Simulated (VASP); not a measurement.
Here is a VASP 6.6.1 calculation.

The input POSCAR:

```
BN
1.0
    2.5439499968      0.0000000000      0.0000000000
   -1.2719749984      2.2031253232      0.0000000000
    0.0000000000      0.0000000000      4.2078153299
B N
2 2
Direct
    0.3333333333      0.6666666667      0.0002034648
    0.6666666667      0.3333333333      0.5002034648
    0.3333333333      0.6666666667      0.3747965352
    0.6666666667      0.3333333333      0.8747965352
```

The input INCAR.step1:

```
SYSTEM = BN
PREC = Accurate ; ENCUT = 1460
ISMEAR = 0 ; SIGMA = 0.01
LREAL = .FALSE. ; LASPH = .TRUE.
NELM = 120 ; NBANDS = 16
GGA = PE ; ALGO = Normal
EDIFF = 1E-5 ; LWAVE = .TRUE.
LCHARG = .FALSE. ; GGA_COMPAT = .FALSE.
```

Contents of INCAR.step2:

```
SYSTEM = BN
PREC = Accurate ; ENCUT = 1460
EDIFF = 1E-6 ; ISMEAR = 0
SIGMA = 0.01 ; LREAL = .FALSE.
LASPH = .TRUE. ; NELM = 120
ALGO = Normal ; ISIF = 2
LWAVE = .FALSE. ; LCHARG = .FALSE.
METAGGA = R2SCAN ; LMIXTAU = .TRUE.
NBANDS = 16 ; ISTART = 1
GGA_COMPAT = .FALSE.
```

KPOINTS

```
Automatic mesh
0
G
  9 9 6
  0 0 0
```

Potentials or basis: VASP PAW PBE potentials, release 64 (B_h, N_h).

The run is started by

```sh
$ cat potpaw_PBE.64/B_h/POTCAR potpaw_PBE.64/N_h/POTCAR > POTCAR
$ cp INCAR.step1 INCAR
$ mpirun -np 1 vasp_std > vasp.out
$ cp INCAR.step2 INCAR
$ mpirun -np 1 vasp_std > vasp.out
```

Q: What does it give for the band gap on the k mesh?

A: 5.74 eV (least direct gap 8.99 eV).

Q: Predict the pressure.

A: -0.5 GPa.

Caveat: the structure was generated, so it needn't be the stable form of BN; the PAW data sets were made with another functional, which shifts forces and pressure a little. A k mesh can miss the band edges.

The r2SCAN single point behind this (4 atoms in its input) took 2.8 min (wall time) on one MPI rank of Intel Xeon Platinum 8259CL (Skylake/Cascade Lake). The host was shared with other jobs.
